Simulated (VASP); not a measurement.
YI, 4 atoms in the cell. It takes space group P-3m1 (No. 164, trigonal). Conventional cell: a = 3.956 Å, b = 3.956 Å, c = 11.079 Å, α = 90.00°, β = 90.00°, γ = 120.00°. Within 4.1 Å of Y (site symmetry 3m) lie 3 I at 3.13 Å and 9 Y at 3.62 to 3.96 Å. I (site symmetry 3m) has 3 Y at 3.13 Å and 6 I at 3.96 Å within 4.1 Å. 

```yaml
Program: VASP 6.6.1
Task: single point
Functional: LDA
Potentials_or_basis: VASP PAW LDA potentials, release 64 (Y_sv, I)
Cutoff: 500 eV
k_mesh: 7 × 7 × 3
Occupations: fermi-dirac, width 0.05 eV
Spin: no spin polarisation
Dipole_correction: no
Further_INCAR_settings: ALGO = Normal; EDIFF = 1e-06; NBANDS = 26
```

Potentials or basis: VASP PAW LDA potentials, release 64 (Y_sv, I).

Run with:

```sh
$ cat potpaw_LDA.64/Y_sv/POTCAR potpaw_LDA.64/I/POTCAR > POTCAR
$ mpirun -np 1 vasp_std > vasp.out
```

Hardware: 1 thread of Intel Xeon 8481C (shared host).

Q: Estimate the wall time of this run.

A: Run time: 95 s on 1 thread of Intel Xeon 8481C, on a shared host, peak memory 0.25 GiB. Counts: scf iterations 14, k points 20.
